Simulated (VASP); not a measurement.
Write the native input for VASP 6.6.1 that does the following.

* Task: single point
* Functional: PBE
* Potentials or basis: VASP PAW PBE potentials, release 64 (Li_sv, Ta_pv, O)
* Cutoff: 750 eV
* k mesh: 6 × 6 × 2
* Occupations: gaussian, width 0.1 eV
* Spin: no spin polarisation
* Dipole correction: no
* Further INCAR settings: ALGO = Normal; EDIFF = 1e-06; NBANDS = 36

The structure of LiTaO2 lies in POSCAR:

```
LiTaO2
1.0
    3.1049135492      0.0000000000      0.0000000000
    0.0000000000      3.1049135492      0.0000000000
    0.0000000000      0.0000000000      8.1810013551
Li Ta O
2 2 4
Direct
    0.5000000000      0.5000000000      0.5000000000
    0.0000000000      0.0000000000      0.5000000000
    0.5000000000      0.0000000000      0.8629064055
    0.0000000000      0.5000000000      0.1370935945
    0.5000000000      0.0000000000      0.6281118527
    0.0000000000      0.5000000000      0.3718881473
    0.0000000000      0.5000000000      0.8265082888
    0.5000000000      0.0000000000      0.1734917112
```

The cell was generated, and may not be a known phase.

One way to write it, as run:

INCAR

```
PREC = Accurate ; ENCUT = 750
EDIFF = 1E-6 ; ISMEAR = 0
SIGMA = 0.1 ; LREAL = False
LASPH = True ; NELM = 120
ALGO = Normal ; ISIF = 2
LWAVE = False ; LCHARG = False
GGA = PE ; NBANDS = 36
GGA_COMPAT = False
```

KPOINTS

```
regular mesh
0
Gamma
  6 6 2
```

Potentials or basis: VASP PAW PBE potentials, release 64 (Li_sv, Ta_pv, O).

Launch:

```console
$ cat potpaw_PBE.64/Li_sv/POTCAR potpaw_PBE.64/Ta_pv/POTCAR potpaw_PBE.64/O/POTCAR > POTCAR
$ mpirun -np 1 vasp_std > vasp.out
```

It gave:

```
Pressure               : 0.2 GPa
Largest force          : 0.097 eV/Å
Band gap on the k mesh : zero (bands 26 and 27 overlap by 0.78 eV)
```

Caveat: the k points lie up to 0.38 Å⁻¹ apart, too coarse for converged energies and pressures of a metal; spin-orbit coupling is left out, which moves the levels of the heavy elements.

Wall time 2.4 min on 1 thread of Oxide Virtual Turin-like Processor (shared host), peak memory 0.26 GiB.
